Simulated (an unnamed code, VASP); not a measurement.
# Two plane-wave programs on Ag

```
Ag
1.0
     3.09643    0.00000    0.00000
    -1.54821    2.68159    0.00000
     0.00000    0.00000    4.31546
Ag
2
Direct
  0.33333 0.66667 0.25000
  0.66667 0.33333 0.75000
```

Change from the starting cell: strain +0.080 along x and y, -0.080 along z, atoms carried along.

Alike in both runs: task single point; functional PBEsol; k mesh 24 × 24 × 14; occupations gaussian, width 0.15 eV; no spin polarisation.

|  | VASP | unnamed code |
| --- | --- | --- |
| version | VASP 6.6.1 | unnamed code |
| potentials or method | VASP PAW PBE potentials, release 64 (Ag) | scalar-relativistic, plane waves, PAW |
| plane-wave cutoff (eV) | 520 | 420 |
| valence electrons in the cell | 22 | 38 |

```tsv
	VASP	unnamed code	unnamed code less VASP
gap on the k mesh at the Fermi level (eV)	none	none	-
pressure (GPa)	-4.4	-4.2	+0.14
traceless stress, the component that is largest in VASP (GPa)	6.63	6.69	+0.059
```

VASP's potentials were made for PBE, not for PBEsol. A gap of «none» marks a metal or a gap that the smearing closes. With one functional, cell and mesh, what is left measures potentials, basis and numerics. VASP's potentials hold 22 valence electrons a cell and the unnamed code's 38, so a difference there can come from the potentials and not from the codes.

Run times:

|  | VASP | unnamed code |
| --- | --- | --- |
| wall time | not given | 8.1 s |
| run on | 1 core | 2 threads |
| processor | Intel Xeon 6975P-C (Granite Rapids) | Arm Neoverse V1 |
| launch command | `mpirun -np 1 vasp_std > vasp.out` | `dft run input.yaml --threads 2 --pin off --max-ram 5120MiB --backend cpu --events-out ev --progress --plain --runs-dir out` |

Each run was timed once on a host shared with other jobs, which can slow it. A run may also have computed things that aren't shown. The unnamed code was a development build. These times show the scale of the cost.
